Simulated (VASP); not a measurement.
Input of a VASP 6.6.1 run:

INCAR

```
  ALGO = Fast
  EDIFF = 1E-6
  EDIFFG = -0.002
  ENCUT = 600
  GGA = PE
  IBRION = 2
  ISIF = 3
  ISMEAR = 0
  LASPH = True
  LCHARG = False
  LREAL = False
  LWAVE = False
  NELM = 80
  NSW = 100
  PREC = Accurate
  SIGMA = 0.1
```

KPOINTS

```
k-points
0
Gamma
  9 9 8
```

The input POSCAR:

```
CoSn
1.0
    5.2460399276      0.0000000000      0.0000000000
   -2.6230199638      4.5432038466      0.0000000000
    0.0000000000      0.0000000000      4.1875903000
Co Sn
3 3
Direct
    0.0000000000      0.5000000000      0.0000000000
    0.5000000000      0.5000000000      0.0000000000
    0.5000000000      0.0000000000      0.0000000000
    0.6666666700      0.3333333300      0.5000000000
    0.3333333300      0.6666666700      0.5000000000
    0.0000000000      0.0000000000      0.0000000000
```

Potentials or basis: VASP PAW PBE potentials, release 64 (Co, Sn_d).

Run with:

```sh
$ cat potpaw_PBE.64/Co/POTCAR potpaw_PBE.64/Sn_d/POTCAR > POTCAR
$ mpirun -np 1 vasp_std > vasp.out
```

Estimate the relaxed cell.

a = 5.295 Å, b = 5.295 Å, c = 4.228 Å, α = 90.00°, β = 90.00°, γ = 120.00°.

Estimate the band gap on the k mesh.

zero (an odd number of electrons rules out a gap without spin polarisation).

Estimate the space group after relaxing (to 0.1 Å).

P6/mmm (No. 191).

Final structure:
```
CELL_PARAMETERS angstrom
5.29542 0.00000 0.00000
-2.64771 4.58597 0.00000
0.00000 0.00000 4.22848
ATOMIC_POSITIONS crystal
Co 0.00000 0.50000 0.00000
Co 0.50000 0.50000 0.00000
Co 0.50000 0.00000 0.00000
Sn 0.66667 0.33333 0.50000
Sn 0.33333 0.66667 0.50000
Sn 0.00000 0.00000 0.00000
```

Caveat: spin-orbit coupling is left out, which moves the levels of the heavy elements; the run has no spin polarisation. Spin polarisation is off, so any magnetic state and its effect on volume and gap are missing.

Timing: the PBE cell relaxation behind this (6 atoms in its input) took 46 min of wall time on one MPI rank of Intel Xeon 8259CL. The host was shared with other jobs.
